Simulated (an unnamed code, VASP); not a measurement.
**Two plane-wave programs on In3Cu**

```
CELL_PARAMETERS angstrom
-2.93673 2.93673 2.93673
2.93673 -2.93673 2.93673
2.93673 2.93673 -2.93673
ATOMIC_POSITIONS crystal
In 0.00000 0.50000 0.50000
In 0.50000 0.00000 0.50000
In 0.50000 0.50000 0.00000
Cu 0.00000 0.00000 0.00000
```

Alike in both runs: functional PBE; k mesh 12 × 12 × 12; occupations gaussian, width 0.1 eV; no spin polarisation.

The unnamed code relaxed the structure, and its values are those at the end. VASP's run is a single point on that final structure, the one shown.

|  | VASP | unnamed code |
| --- | --- | --- |
| version | VASP 6.6.1 | unnamed code |
| potentials or method | VASP PAW PBE potentials, release 64 (In_d, Cu) | scalar-relativistic, plane waves, PAW |
| plane-wave cutoff (eV) | 520 | 420 |
| valence electrons in the cell | 50 | 58 |

```tsv
	VASP	unnamed code	unnamed code less VASP
gap on the k mesh at the Fermi level (eV)	none	none	-
pressure (GPa)	-0.1	0.0	+0.13
```

A gap of «none» marks a metal or a gap that the smearing closes. With one functional, cell and mesh, what is left measures potentials, basis and numerics. VASP's potentials hold 50 valence electrons a cell and the unnamed code's 58, so a difference there can come from the potentials and not from the codes.

Run times:

- unnamed code: 64 s of wall time on 1 thread of an Arm Neoverse V1, started by `dft run input.yaml --threads 1 --pin off --max-ram 2560MiB --backend cpu --events-out ev --progress --plain --runs-dir out`.

Each time is that of a single run on a shared host, so it is rough. The unnamed code's time covers its whole relaxation, of 4 steps. The unnamed code was a development build. These times show the scale of the cost.
